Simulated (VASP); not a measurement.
# ErH (P6_3/mmc) in VASP: notebook, part 3 of 3

VASP 6.6.1. The steps go on from the part before.

**4. Single point, PBE**

This run uses another cell than the first one, of 14.97 Å³/atom.

Input file INCAR:

```
SYSTEM = ErH
ALGO = All
EDIFF = 1E-6
ENCUT = 690
GGA = PE
GGA_COMPAT = .FALSE.
ISEARCH = 1
ISIF = 2
ISMEAR = 0
KPAR = 4
LASPH = .TRUE.
LCHARG = .FALSE.
LMAXMIX = 6
LREAL = .FALSE.
LWAVE = .FALSE.
NBANDS = 31
NELM = 300
PREC = Accurate
SIGMA = 0.1
```

Input file KPOINTS:

```
k-points
0
G
  12 12 10
  0 0 0
```

Input file POSCAR:

```
ErH
1.0
    3.5948178158      0.0000000000      0.0000000000
   -1.7974089079      3.1132035504      0.0000000000
    0.0000000000      0.0000000000      5.3496350796
Er H
2 2
Direct
    0.3333333333      0.6666666667      0.2500000000
    0.6666666667      0.3333333333      0.7500000000
    0.0000000000      0.0000000000      0.0000000000
    0.0000000000      0.0000000000      0.5000000000
```

Potentials or basis: VASP PAW PBE potentials, release 64 (Er, H).

Launch:

```
> cat potpaw_PBE.64/Er/POTCAR potpaw_PBE.64/H/POTCAR > POTCAR
> mpirun -np 4 vasp_std > vasp.out
```

OUTCAR:

```text
SYSTEM = ErH
   EDIFF = 1E-6
   ENCUT = 690
   GGA = PE
   ISIF = 2
   ISMEAR = 0
   LASPH = .TRUE.
   LREAL = .FALSE.
   NELM = 300
   PREC = Accurate

 ion  position               nearest neighbor table
   1  0.333  0.667  0.250-   2 3.39   2 3.39   2 3.39   2 3.39   2 3.39   2 3.39
   2  0.667  0.333  0.750-   1 3.39   1 3.39   1 3.39   1 3.39   1 3.39   1 3.39
   3  0.000  0.000  0.000-
   4  0.000  0.000  0.500-

  LATTYP: Found a hexagonal cell.
 ALAT       =     3.5948178158
 C/A-ratio  =     1.4881519325

  Lattice vectors:

 A1 = (   3.5948178158,   0.0000000000,   0.0000000000)
 A2 = (  -1.7974089079,   3.1132035504,   0.0000000000)
 A3 = (   0.0000000000,   0.0000000000,   5.3496350796)

Analysis of symmetry for initial positions (statically):
=====================================================================
 Subroutine PRICEL returns:
 Original cell was already a primitive cell.

 Routine SETGRP: Setting up the symmetry group for a
 hexagonal supercell.

 Subroutine GETGRP returns: Found 24 space group operations
 (whereof 12 operations were pure point group operations)
 out of a pool of 24 trial point group operations.

The static configuration has the point symmetry D_3d.
 The point group associated with its full space group is D_6h.

Analysis of symmetry for dynamics (positions and initial velocities):
=====================================================================
 Subroutine PRICEL returns:
 Original cell was already a primitive cell.

 Routine SETGRP: Setting up the symmetry group for a
 hexagonal supercell.

 Subroutine GETGRP returns: Found 24 space group operations
 (whereof 12 operations were pure point group operations)
 out of a pool of 24 trial point group operations.

The dynamic configuration has the point symmetry D_3d.
 The point group associated with its full space group is D_6h.

 Subroutine INISYM returns: Found 24 space group operations
 (whereof 12 operations are pure point group operations),
 and found     1 'primitive' translations

----------------------------------------------------------------------------------------

                                     Primitive cell

  volume of cell :      59.8699

  direct lattice vectors                    reciprocal lattice vectors
     3.594817816  0.000000000  0.000000000     0.278178214  0.160606267  0.000000000
    -1.797408908  3.113203550  0.000000000     0.000000000  0.321212534  0.000000000
     0.000000000  0.000000000  5.349635080     0.000000000  0.000000000  0.186928638

  length of vectors
     3.594817816  3.594817816  5.349635080     0.321212534  0.321212534  0.186928638

  position of ions in fractional coordinates (direct lattice)
     0.333333333  0.666666667  0.250000000
     0.666666667  0.333333333  0.750000000
     0.000000000  0.000000000  0.000000000
     0.000000000  0.000000000  0.500000000

  ion indices of the primitive-cell ions
   primitive index   ion index
                 1           1
                 2           2
                 3           3
                 4           4

----------------------------------------------------------------------------------------

 KPOINTS: k-points

Automatic generation of k-mesh.
 Grid dimensions read from file:
 generate k-points for:   12   12   10

 Generating k-lattice:

  Cartesian coordinates                     Fractional coordinates (reciprocal lattice)
     0.023181518  0.013383856  0.000000000     0.083333333  0.000000000  0.000000000
     0.000000000  0.026767711  0.000000000     0.000000000  0.083333333  0.000000000
     0.000000000  0.000000000  0.018692864     0.000000000  0.000000000  0.100000000

  Length of vectors
     0.026767711  0.026767711  0.018692864

  Shift w.r.t. Gamma in fractional coordinates (k-lattice)
     0.000000000  0.000000000  0.000000000

 Subroutine IBZKPT returns following result:
 ===========================================

 Found    114 irreducible k-points:

 Following reciprocal coordinates:
            Coordinates               Weight
  0.000000  0.000000  0.000000      1.000000
  0.083333  0.000000  0.000000      6.000000
  0.166667  0.000000  0.000000      6.000000
  0.250000  0.000000  0.000000      6.000000
  0.333333 -0.000000  0.000000      6.000000
  0.416667  0.000000  0.000000      6.000000
[... 16 lines left out ...]
  0.250000  0.000000  0.100000     12.000000
  0.333333 -0.000000  0.100000     12.000000
 [... further k-points ...]
   k-points           NKPTS =    114   k-points in BZ     NKDIM =    114   number of bands    NBANDS=     31
   number of dos      NEDOS =    301   number of ions     NIONS =      4
   total plane-waves  NPLWV =  49152
   dimension x,y,z NGX =    32 NGY =   32 NGZ =   48
   dimension x,y,z NGXF=    64 NGYF=   64 NGZF=   96
   ions per type =               2   2
   NGX,Y,Z   is equivalent  to a cutoff of  14.80, 14.80, 14.92 a.u.
   NGXF,Y,Z  is equivalent  to a cutoff of  29.60, 29.60, 29.83 a.u.
 SYSTEM =  ErH
   PREC   = accura    normal or accurate (medium, high low for compatibility)
   ISTART =      0    job   : 0-new  1-cont  2-samecut
   ICHARG =      2    charge: 1-file 2-atom 10-const
   ISPIN  =      1    spin polarized calculation?
   LNONCOLLINEAR =      F non collinear calculations
   LSORBIT =      F    spin-orbit coupling
   LASPH  =      T    aspherical Exc in radial PAW
   ENCUT  =  690.0 eV  50.71 Ry    7.12 a.u.   7.70  7.70 11.46*2*pi/ulx,y,z
   NELM   =    300;   NELMIN=  2; NELMDL= -5     # of ELM steps
   EDIFF  = 0.1E-05   stopping-criterion for ELM
   LREAL  =      F    real-space projection
   EDIFFG = 0.1E-04   stopping-criterion for IOM
   NSW    =      0    number of steps for IOM
   IBRION =     -1    ionic relax: 0-MD 1-quasi-New 2-CG
   NFREE  =      0    steps in history (QN), initial steepest desc. (CG)
   ISIF   =      2    stress and relaxation
   ISYM   =      2    0-nonsym 1-usesym 2-fastsym
   POTIM  = 0.5000    time-step for ionic-motion
   TEBEG  =    0.0;   TEEND  =   0.0 temperature during run
   PSTRESS=    0.0 pullay stress
   NELECT =      46.0000    total number of electrons
   NUPDOWN=      -1.0000    fix difference up-down
   EMIN   =  10.00;   EMAX   =-10.00  energy-range for DOS
   EFERMI =   0.00;   METHOD = LEGACY
   ISMEAR =     0;   SIGMA  =   0.10  broadening in eV -4-tet -1-fermi 0-gaus
   EFERMI_NEDOS =   21; number of points for ismear=-14 and -15
   IALGO  =     58    algorithm
   IMIX   =      4    mixing-type and parameters
     AMIX     =   0.40;   BMIX     =  1.00
     AMIX_MAG =   1.60;   BMIX_MAG =  1.00
  volume/ion in A,a.u.               =      14.97       101.01
  Fermi-wavevector in a.u.,A,eV,Ry     =   1.499424  2.833501 30.589620  2.248274
  Thomas-Fermi vector in A             =   2.611056
   LORBIT       =      0    0 simple, 1 ext, 2 COOP (PROOUT), +10 PAW based schemes
   GGA     = PE    functional components
   LHFCALC =     F    Hartree Fock is set to
   AEXX    =    0.0000 exact exchange contribution
   IVDW    =     0    specifies the selected vdW correction
   LEPSILON=     F    determine dielectric tensor
   LRPA    =     F    only Hartree local field effects (RPA)
 non-spin polarized calculation
 Gauss-broadening in eV      SIGMA  =   0.10
  energy-cutoff  :      690.00
  volume of cell :       59.87
 maximum number of plane-waves:      2494
 NGX is ok and might be reduce to    32

 number of electron      46.0000011 magnetization

 Free energy of the ion-electron system (eV)
  ---------------------------------------------------
  ext. energy  EPLUGINS =         0.00000000
  ---------------------------------------------------
  free energy    TOTEN  =       -16.09167069 eV

  energy without entropy =      -15.83933336  energy(sigma->0) =      -15.96550202

 E-fermi :   2.9086     XC(G=0): -10.7491

 val. band max:        2.9092901036   @ k =   0.3333   0.0833   0.1000
 cond. band min:       2.9133919296   @ k =   0.5000   0.0000   0.2000
 fundamental gap:      0.0041018260
 Fermi energy:         2.9085965194

 k-point     1 :       0.0000    0.0000    0.0000
  band No.  band energies     occupation
      1     -45.1779      2.00000
      2     -45.0944      2.00000
      3     -20.0997      2.00000
      4     -19.3771      2.00000
      5     -19.3771      2.00000
      6     -19.2209      2.00000
[... 805 lines left out ...]
     30       7.7071      0.00000
     31       8.6617      0.00000

 [... further k-points ...]

------------------------ aborting loop because EDIFF is reached ----------------------------------------

  FORCE on cell =-STRESS in cart. coord.  units (eV):
  Direction    XX          YY          ZZ          XY          YZ          ZX
  --------------------------------------------------------------------------------------
  -------------------------------------------------------------------------------------
  Total       -0.2816368     -0.2816368      0.8567198     -0.0000000      0.0000000      0.0000000
  in kB       -7.5368757     -7.5368757     22.9266630     -0.0000000      0.0000000      0.0000000
  external PRESSURE =       2.6176372 kB  Pullay stress =       0.0000000 kB

 VOLUME and BASIS-vectors are now :
 -----------------------------------------------------------------------------
  energy-cutoff  :      690.00
  volume of cell :       59.87
      direct lattice vectors                 reciprocal lattice vectors
     3.594817816  0.000000000  0.000000000     0.278178214  0.160606267  0.000000000
    -1.797408908  3.113203550  0.000000000     0.000000000  0.321212534  0.000000000
     0.000000000  0.000000000  5.349635080     0.000000000  0.000000000  0.186928638

 POSITION                                       TOTAL-FORCE (eV/Angst)
 -----------------------------------------------------------------------------------
     -0.00000      2.07547      1.33741         0.000000      0.000000      0.000000
      1.79741      1.03773      4.01223        -0.000000     -0.000000      0.000000
      0.00000      0.00000      0.00000        -0.000000      0.000000      0.000000
      0.00000      0.00000      2.67482        -0.000000      0.000000      0.000000
 -----------------------------------------------------------------------------------
    total drift:                               -0.000000      0.000000     -0.000000

  FREE ENERGIE OF THE ION-ELECTRON SYSTEM (eV)
  ---------------------------------------------------
  free  energy   TOTEN  =       -16.0916706909 eV

  energy  without entropy=      -15.8393389945  energy(sigma->0) =      -15.96550484
```

Wall time 7.2 min (4 MPI ranks of Intel Xeon Platinum 8259CL at 2.50GHz (Skylake/Cascade Lake), shared host); peak memory 0.72 GiB.

Results:

| Item | Value |
| --- | --- |
| Free energy | -16.0917 eV |
| Pressure | 0.3 GPa |
| Band gap on the k mesh | zero (bands 23 and 24 overlap by 0.03 eV) |

Levels at points of the mesh, in eV from the Fermi level:
| k point | band 20 | band 21 | band 22 | band 23 | band 24 | band 25 | band 26 | band 27 | band 28 | band 29 |
| --- | --- | --- | --- | --- | --- | --- | --- | --- | --- | --- |
| (0.00, 0.00, 0.00) | -0.12 | -0.07 | -0.07 | -0.04 | -0.03 | 0.08 | 2.34 | 2.34 | 3.16 | 3.61 |
| (0.50, 0.00, 0.00) | -0.09 | -0.06 | -0.05 | -0.03 | -0.03 | -0.01 | 0.09 | 1.87 | 2.35 | 2.82 |
| (0.00, 0.00, 0.50) | -0.04 | -0.03 | -0.03 | -0.03 | -0.03 | 1.53 | 1.53 | 2.25 | 2.25 | 2.25 |
| (0.50, 0.00, 0.50) | -0.14 | -0.05 | -0.05 | -0.04 | -0.04 | 0.45 | 0.45 | 1.30 | 1.30 | 3.63 |

Caveat: spin-orbit coupling is left out, which moves the levels of the heavy elements; semilocal functionals describe open f shells poorly, which spoils levels, moments and volumes. Spin polarisation is off, so any magnetic state and its effect on volume and gap are missing.

**5. The runs side by side**

```tsv
task	cell	k mesh	second try	gap on the mesh (eV)	pressure (GPa)
relaxation of cell and atoms	relaxed from a = 3.570, b = 3.570, c = 4.730 Å, angles 90.0, 90.0, 120.0°, 4 atoms	6 × 6 × 4	crashed	none	-0.3
single point	a = 3.605, b = 3.605, c = 5.315 Å, angles 90.0, 90.0, 120.0°, 4 atoms	6 × 6 × 4	not_converged	none	0.2
single point	a = 3.595, b = 3.595, c = 5.350 Å, angles 90.0, 90.0, 120.0°, 4 atoms	12 × 12 × 10	not_converged	none	0.3
```

Alike in all rows: level PBE; potentials or basis VASP PAW PBE potentials, release 64 (Er, H); no spin polarisation; cutoff (eV) 690; smearing gaussian 0.1 eV.

Caveats: spin-orbit coupling is left out, which moves the levels of the heavy elements; semilocal functionals describe open f shells poorly, which spoils levels, moments and volumes; the volume moved by over 15 % at a fixed basis, so the end points are rough (at least some runs).

Total energies depend on the potentials used, so only differences within one code and one set of settings carry meaning.

The gap in the log of VASP goes by the Fermi energy; the results here count the filled bands.